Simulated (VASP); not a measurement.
# Mo (Fm-3m) in VASP: a series of runs

Runs on Mo. Level: PBE. Tasks: single point, relaxation of cell and atoms.

Program: VASP 6.6.1. These are calculated values, not measurements. Logs are shortened: lines on timing, memory, paths and dates and some standing lists are left out, and cuts for length are marked.

### Step 1. The cell of the first run

It takes space group Fm-3m (No. 225, cubic). Conventional cell: a = 3.975 Å, b = 3.975 Å, c = 3.975 Å, α = 90.00°, β = 90.00°, γ = 90.00°. Mo (site symmetry m-3m) has 12 Mo at 2.81 Å within 3.7 Å.

### Step 2. Single point, PBE, collinear spin, zero start

Input file INCAR:

```
  PREC = Accurate
  ENCUT = 520
  EDIFF = 1E-6
  ISMEAR = -1
  SIGMA = 0.05
  LREAL = F
  LASPH = T
  NELM = 150
  ALGO = Normal
  ISIF = 2
  LWAVE = F
  LCHARG = T
  ISPIN = 2
  MAGMOM = 0
  LORBIT = 11
  LMAXMIX = 4
  GGA = PE
  LELF = T
  LVHAR = T
  NBANDS = 17
```

Input file KPOINTS:

```
Automatic mesh
0
Gamma
  18 18 18
```

Input file POSCAR:

```
Mo
1.0
    0.0000000000      1.9876180338      1.9876180338
    1.9876180338      0.0000000000      1.9876180338
    1.9876180338      1.9876180338      0.0000000000
Mo
1
Direct
    0.0000000000      0.0000000000      0.0000000000
```

Potentials or basis: VASP PAW PBE potentials, release 64 (Mo_sv).

Launch:

```sh
$ cat potpaw_PBE.64/Mo_sv/POTCAR > POTCAR
$ mpirun -np 1 vasp_std > vasp.out
```

OUTCAR:

```text
PREC = Accurate
   ENCUT = 520
   EDIFF = 1E-6
   ISMEAR = -1
   LREAL = F
   LASPH = T
   NELM = 150
   ISIF = 2
   ISPIN = 2
   LORBIT = 11
   GGA = PE

 ion  position               nearest neighbor table
   1  0.000  0.000  0.000-

  LATTYP: Found a face centered cubic cell.
 ALAT       =     3.9752360676

  Lattice vectors:

 A1 = (   0.0000000000,   1.9876180338,   1.9876180338)
 A2 = (   1.9876180338,   0.0000000000,   1.9876180338)
 A3 = (   1.9876180338,   1.9876180338,   0.0000000000)

Analysis of symmetry for initial positions (statically):
=====================================================================
 Subroutine PRICEL returns:
 Original cell was already a primitive cell.

 Routine SETGRP: Setting up the symmetry group for a
 face centered cubic supercell.

 Subroutine GETGRP returns: Found 48 space group operations
 (whereof 48 operations were pure point group operations)
 out of a pool of 48 trial point group operations.

The static configuration has the point symmetry O_h .

Analysis of symmetry for dynamics (positions and initial velocities):
=====================================================================
 Subroutine PRICEL returns:
 Original cell was already a primitive cell.

 Routine SETGRP: Setting up the symmetry group for a
 face centered cubic supercell.

 Subroutine GETGRP returns: Found 48 space group operations
 (whereof 48 operations were pure point group operations)
 out of a pool of 48 trial point group operations.

The dynamic configuration has the point symmetry O_h .

Analysis of structural, dynamic, and magnetic symmetry:
=====================================================================
 Subroutine PRICEL returns:
 Original cell was already a primitive cell.

 Routine SETGRP: Setting up the symmetry group for a
 face centered cubic supercell.

 Subroutine GETGRP returns: Found 48 space group operations
 (whereof 48 operations were pure point group operations)
 out of a pool of 48 trial point group operations.

The overall configuration has the point symmetry O_h .

 Subroutine INISYM returns: Found 48 space group operations
 (whereof 48 operations are pure point group operations),
 and found     1 'primitive' translations

----------------------------------------------------------------------------------------

                                     Primitive cell

  volume of cell :      15.7047

  direct lattice vectors                    reciprocal lattice vectors
     0.000000000  1.987618034  1.987618034    -0.251557388  0.251557388  0.251557388
     1.987618034  0.000000000  1.987618034     0.251557388 -0.251557388  0.251557388
     1.987618034  1.987618034  0.000000000     0.251557388  0.251557388 -0.251557388
[... 96 lines left out ...]
   EFERMI =   0.00;   METHOD = LEGACY
   ISMEAR =    -1;   SIGMA  =   0.05  broadening in eV -4-tet -1-fermi 0-gaus
   EFERMI_NEDOS =   21; number of points for ismear=-14 and -15
   IALGO  =     38    algorithm
   IMIX   =      4    mixing-type and parameters
     AMIX     =   0.40;   BMIX     =  1.00
     AMIX_MAG =   1.60;   BMIX_MAG =  1.00
  volume/ion in A,a.u.               =      15.70       105.98
  Fermi-wavevector in a.u.,A,eV,Ry     =   1.575583  2.977420 33.775937  2.482461
  Thomas-Fermi vector in A             =   2.676545
   LORBIT       =     11    0 simple, 1 ext, 2 COOP (PROOUT), +10 PAW based schemes
   GGA     = PE    functional components
   LHFCALC =     F    Hartree Fock is set to
   AEXX    =    0.0000 exact exchange contribution
   IVDW    =     0    specifies the selected vdW correction
   LEPSILON=     F    determine dielectric tensor
   LRPA    =     F    only Hartree local field effects (RPA)
 spin polarized calculation
  energy-cutoff  :      520.00
  volume of cell :       15.70
 maximum number of plane-waves:       444
 NGX is ok and might be reduce to    24
   NGX = 11   NGY = 11   NGZ = 11

 number of electron      13.9999999 magnetization       0.0000073

 number of electron      13.9999999 magnetization      -0.0000025

 Free energy of the ion-electron system (eV)
  ---------------------------------------------------
  ext. energy  EPLUGINS =         0.00000000
  ---------------------------------------------------
  free energy    TOTEN  =       -10.51204369 eV

  energy without entropy =      -10.50202876  energy(sigma->0) =      -10.50703622

 E-fermi :  12.0837     XC(G=0): -13.3453

 val. band max:       12.0753337486   @ k =   0.3333   0.1111   0.0000
 cond. band min:      12.0936202645   @ k =   0.2778   0.1111   0.0556
 fundamental gap:      0.0182865159
 Fermi energy:        12.0836791621

 spin component 1

 k-point     1 :       0.0000    0.0000    0.0000
  band No.  band energies     occupation
      1     -48.6062      1.00000
      2     -21.9059      1.00000
      3     -21.9059      1.00000
      4     -21.9059      1.00000
      5       5.3045      1.00000
      6      11.3557      1.00000
[... 459 lines left out ...]
      6      10.5952      1.00000
[... 9 lines left out ...]
     16      38.0838      0.00000
     17      38.6283      0.00000

 [... further k-points ...]

 spin component 2

 k-point     1 :       0.0000    0.0000    0.0000
  band No.  band energies     occupation
      1     -48.6062      1.00000
      2     -21.9059      1.00000
      3     -21.9059      1.00000
      4     -21.9059      1.00000
      5       5.3045      1.00000
      6      11.3557      1.00000
[... 459 lines left out ...]
      6      10.5952      1.00000
[... 9 lines left out ...]
     16      38.0838      0.00000
     17      38.6283      0.00000

 [... further k-points ...]
[... 5 lines left out ...]
  --------------------------------------------------------------------------------------
  -------------------------------------------------------------------------------------
  Total        0.5488004      0.5488004      0.5488004      0.0000000      0.0000000      0.0000000
  in kB       55.9881652     55.9881652     55.9881652      0.0000000      0.0000000      0.0000000
  external PRESSURE =      55.9881652 kB  Pullay stress =       0.0000000 kB

 VOLUME and BASIS-vectors are now :
 -----------------------------------------------------------------------------
  energy-cutoff  :      520.00
  volume of cell :       15.70
      direct lattice vectors                 reciprocal lattice vectors
     0.000000000  1.987618034  1.987618034    -0.251557388  0.251557388  0.251557388
     1.987618034  0.000000000  1.987618034     0.251557388 -0.251557388  0.251557388
     1.987618034  1.987618034  0.000000000     0.251557388  0.251557388 -0.251557388

 POSITION                                       TOTAL-FORCE (eV/Angst)
 -----------------------------------------------------------------------------------
      0.00000      0.00000      0.00000         0.000000     -0.000000     -0.000000
 -----------------------------------------------------------------------------------
    total drift:                                0.000000      0.000000     -0.000000

  FREE ENERGIE OF THE ION-ELECTRON SYSTEM (eV)
  ---------------------------------------------------
  free  energy   TOTEN  =       -10.5120436894 eV

  energy  without entropy=      -10.5020287599  energy(sigma->0) =      -10.50703622

 total charge

# of ion       s       p       d       tot
------------------------------------------
    1        2.389   6.182   3.953  12.524

 magnetization (x)

# of ion       s       p       d       tot
------------------------------------------
    1        0.000  -0.000   0.000   0.000
```

stdout:

```text
POSCAR found type information on POSCAR Mo
 POSCAR found :  1 types and       1 ions
 scaLAPACK will be used
 LDA part: xc-table for (Slater+PW92), standard interpolation
 POSCAR, INCAR and KPOINTS ok, starting setup
 FFT: planning ... GRIDC
 FFT: planning ... GRID_SOFT
 FFT: planning ... GRID
 WAVECAR not read
 entering main loop
```

Wall time 42 s (1 thread of Intel Xeon Platinum 8488C (Sapphire Rapids), shared host); peak memory 0.21 GiB.

Results:

| Item | Value |
| --- | --- |
| Free energy | -10.5120 eV |
| Pressure | 5.6 GPa |
| Band gap on the k mesh | zero (filled and empty bands overlap) |
| Net moment | 0.00 μB per cell |
| Valence electrons inside the program's atomic spheres | Mo 12.52 |

### Step 3. Relaxation of cell and atoms, PBE

This run uses another cell than the first one, of 14.25 Å³/atom, 0.908 times its volume.

Input file INCAR:

```
ALGO     = Normal         # electronic algorithm
EDIFF    = 1E-6           # SCF threshold, eV
EDIFFG   = -0.005         # ionic threshold
ENCUT    = 600            # plane-wave cutoff, eV
GGA      = PE             # functional
IBRION   = 2              # ionic algorithm
ISIF     = 3              # what is computed and relaxed
ISMEAR   = -1             # smearing method
LASPH    = True           # aspherical terms in the spheres
LCHARG   = False          # write CHGCAR
LREAL    = False          # projectors in reciprocal space
LWAVE    = False          # write WAVECAR
NELM     = 60             # most SCF steps
NSW      = 100            # ionic steps
PREC     = Accurate       # precision mode
SIGMA    = 0.05           # smearing width, eV
```

Input file KPOINTS:

```
k-points
0
Gamma
  18 18 18
```

Input file POSCAR:

```
Mo
1.0
    0.0000000000      1.9244158339      1.9244158339
    1.9244158339      0.0000000000      1.9244158339
    1.9244158339      1.9244158339      0.0000000000
Mo
1
Direct
    0.0000000000      0.0000000000      0.0000000000
```

Potentials or basis: VASP PAW PBE potentials, release 64 (Mo_sv).

Launch:

```sh
$ cat potpaw_PBE.64/Mo_sv/POTCAR > POTCAR
$ mpirun -np 1 vasp_std > vasp.out
```

Wall time 94 s (1 thread of Intel Xeon Platinum 8488C (Sapphire Rapids), shared host); peak memory 0.18 GiB.

It converged, with:

```
Free energy                            : -10.5164 eV
Relaxed volume                         : 16.05 Å³/atom
Relaxed cell                           : a = 2.831 Å, b = 2.831 Å, c = 2.831 Å, α = 60.00°, β = 60.00°, γ = 60.00°
Space group after relaxing (to 0.05 Å) : Fm-3m (No. 225)
Energy gained by relaxing              : 183.4 meV/atom
Ionic steps                            : 19
Pressure after relaxing                : 0.0 GPa
Band gap on the k mesh                 : zero (band 7 reaches 15.73 eV, above the bottom of band 8 at 11.05 eV)
```

The path:
| step | energy change (eV) | largest force (eV/Å) | pressure (GPa) | volume (Å³) |
| --- | --- | --- | --- | --- |
| 1 | 0.0000 | 0.0000 | 36.01 | 14.25 |
| 2 | 0.7439 | 0.0000 | -38.21 | 21.94 |
| 3 | -0.1811 | 0.0000 | -3.28 | 16.28 |
| 4 | -0.1834 | 0.0000 | -0.40 | 16.08 |
| 5 | -0.1834 | 0.0000 | 0.18 | 16.04 |
| 6 | -0.1834 | 0.0000 | 0.19 | 16.04 |
| 7 | -0.1834 | 0.0000 | 0.21 | 16.04 |
| 8 | -0.1834 | 0.0000 | 0.17 | 16.04 |
| 9 | -0.1834 | 0.0000 | 0.17 | 16.04 |
| 10 | -0.1834 | 0.0000 | 0.17 | 16.04 |
| 11 | -0.1834 | 0.0000 | 0.17 | 16.04 |
| 12 | -0.1834 | 0.0000 | 0.17 | 16.04 |
| 13 | -0.1834 | 0.0000 | 0.17 | 16.04 |
| 14 | -0.1834 | 0.0000 | 0.17 | 16.04 |
| 15 | -0.1834 | 0.0000 | 0.18 | 16.04 |
| 16 | -0.1834 | 0.0000 | 0.19 | 16.04 |
| 17 | -0.1834 | 0.0000 | 0.21 | 16.05 |
| 18 | -0.1834 | 0.0000 | 0.12 | 16.05 |
| 19 | -0.1834 | 0.0000 | 0.04 | 16.05 |

Final structure:
```xyz
1
Lattice="0.0000 2.0022 2.0022 2.0022 0.0000 2.0022 2.0022 2.0022 0.0000" Properties=species:S:1:pos:R:3 pbc="T T T"
Mo    0.0000    0.0000    0.0000
```

Levels at points of the mesh, in eV from the Fermi level:
```tsv
k point	band 3	band 4	band 5	band 6	band 7	band 8	band 9	band 10	band 11
(0.00, 0.00, 0.00)	-34.05	-34.05	-6.72	-0.70	-0.70	-0.70	1.97	1.97	13.11
(0.50, 0.00, 0.00)	-34.22	-34.22	-4.58	-0.88	-0.88	1.56	4.02	4.02	11.08
(0.50, 0.50, 0.00)	-34.51	-34.51	-4.93	-4.25	3.98	4.03	4.61	4.61	12.47
```

### Step 4. Single point, PBE (volume scaled by 0.9405)

Input file INCAR:

```
SYSTEM = Mo
  PREC = Accurate
  ENCUT = 520
  EDIFF = 1E-6
  ISMEAR = -1
  SIGMA = 0.05
  LREAL = .False.
  LASPH = .True.
  NELM = 60
  ALGO = Normal
  ISIF = 2
  LWAVE = .False.
  LCHARG = .False.
  GGA = PE
  NBANDS = 13
```

Input file KPOINTS:

```
Automatic mesh
0
Gamma
  18 18 18
  0 0 0
```

Input file POSCAR:

```
Mo
1.0
    0.0000000000      1.9605466019      1.9605466019
    1.9605466019      0.0000000000      1.9605466019
    1.9605466019      1.9605466019      0.0000000000
Mo
1
Direct
    0.0000000000      0.0000000000      0.0000000000
```

Launch:

```sh
$ cat potpaw_PBE.64/Mo_sv/POTCAR > POTCAR
$ mpirun -np 1 vasp_std > vasp.out
```

Wall time 1.7 min (1 thread of AMD EPYC 7R13, shared host); peak memory 0.13 GiB.

It converged, with:

| Property | Result |
| --- | --- |
| Free energy | -10.4674 eV |
| Pressure | 17.3 GPa |
| Band gap on the k mesh | zero (band 7 reaches 17.09 eV, above the bottom of band 8 at 11.95 eV) |

Levels at points of the mesh, in eV from the Fermi level:
| k point | band 3 | band 4 | band 5 | band 6 | band 7 | band 8 | band 9 | band 10 | band 11 | band 12 |
| --- | --- | --- | --- | --- | --- | --- | --- | --- | --- | --- |
| (0.00, 0.00, 0.00) | -33.88 | -33.88 | -6.89 | -0.79 | -0.79 | -0.79 | 2.13 | 2.13 | 13.14 | 18.70 |
| (0.50, 0.00, 0.00) | -34.08 | -34.08 | -4.89 | -1.00 | -1.00 | 1.80 | 4.39 | 4.39 | 12.06 | 12.86 |
| (0.50, 0.50, 0.00) | -34.44 | -34.44 | -5.36 | -4.65 | 4.35 | 4.43 | 5.04 | 5.04 | 13.01 | 13.01 |

Caveat: the cell differs from its parent crystal (volume scaled by 0.9405).

### Step 5. The runs side by side

| task | spin | cell | cutoff (eV) | gap on the mesh (eV) | pressure (GPa) |
| --- | --- | --- | --- | --- | --- |
| single point | collinear, zero start | a = 2.811 Å, angles 60.0°, 1 atom | 520 | none | 5.6 |
| relaxation of cell and atoms | off | relaxed from a = 2.722 Å, angles 60.0°, 1 atom | 600 | none | 0.0 |
| single point | off | a = 2.773 Å, angles 60.0°, 1 atom | 520 | none | 17.3 |

Alike in all rows: level PBE; potentials or basis VASP PAW PBE potentials, release 64 (Mo_sv); k mesh 18 × 18 × 18; smearing fermi-dirac 0.05 eV.

Absolute energies hang on the potentials; compare differences alone.
